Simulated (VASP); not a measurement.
# TiS2: single point with PBE+D3(BJ)

System: TiS2, a slab with vacuum.

```xyz
3
Lattice="3.3720 0.0000 0.0000 -1.6860 2.9202 0.0000 0.0000 0.0000 21.0600" Properties=species:S:1:pos:R:3 pbc="T T T"
S     0.0000    1.9468    7.4929
S     1.6860    0.9734   10.3546
Ti    0.0000    0.0000    8.9210
```

| Quantity | Value |
| --- | --- |
| Program | VASP 6.6.1 |
| Task | single point |
| Functional | PBE |
| Dispersion | D3(BJ) |
| Potentials or basis | VASP PAW PBE potentials, release 64 (S, Ti_sv) |
| Cutoff | 400 eV |
| k mesh | 12 × 12 × 1 |
| Occupations | gaussian, width 0.04 eV |
| Spin | no spin polarisation |
| Dipole correction | yes |
| Further INCAR settings | ALGO = Normal; EDIFF = 1e-06; NBANDS = 19; NELMDL = -8 |

| Property | Result |
| --- | --- |
| Largest force | 0.041 eV/Å |
| Band gap on the k mesh | zero (bands 12 and 13 overlap by 0.07 eV) |
| Dispersion energy per atom | -0.277 eV |

Forces in eV/Å, atoms in the order of the input:
```
S    0.000  0.000 -0.039
S    0.000  0.000 -0.002
Ti   0.000  0.000  0.041
```

Levels at points of the mesh, in eV from the Fermi level:
```csv
k point,band 9,band 10,band 11,band 12,band 13,band 14,band 15,band 16
"(0.00, 0.00, 0.00)",-2.74,-1.53,0.07,0.07,0.46,0.46,1.03,3.65
"(0.50, 0.00, 0.00)",-2.95,-2.75,-2.01,-1.36,0.00,1.55,1.97,3.64
```

It took 92 s on 1 thread of Intel Xeon 8481C, on a shared host, peak memory 0.29 GiB.
